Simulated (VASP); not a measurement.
A run of VASP 6.6.1 is set up as follows.

INCAR

```
SYSTEM = Ba
PREC = Accurate
ENCUT = 520
EDIFF = 1E-8
ISMEAR = -1
SIGMA = 0.05
LREAL = .False.
LASPH = .True.
NELM = 60
ALGO = Normal
ISIF = 2
LWAVE = .False.
LCHARG = .False.
GGA = PE
LEFG = .True.
NBANDS = 11
```

KPOINTS

```
regular mesh
0
Gamma
  13 13 13
  0 0 0
```

File POSCAR:

```
Ba
1.0
    3.9501679661      0.0000000000      0.0000000000
    0.0000000000      3.9501679661      0.0000000000
    0.0000000000      0.0000000000      3.9501679661
Ba
1
Direct
    0.0000000000      0.0000000000      0.0000000000
```

Potentials or basis: VASP PAW PBE potentials, release 64 (Ba_sv).

Launch:

```bash
$ cat potpaw_PBE.64/Ba_sv/POTCAR > POTCAR
$ mpirun -np 1 vasp_std > vasp.out
```

Question: What does it give for the pressure?

Answer: 0.1 GPa.

The VASP run behind this took 44 s on one MPI rank of Intel Xeon Platinum 8259CL (Skylake/Cascade Lake). The host was shared with other jobs, which can slow a run.
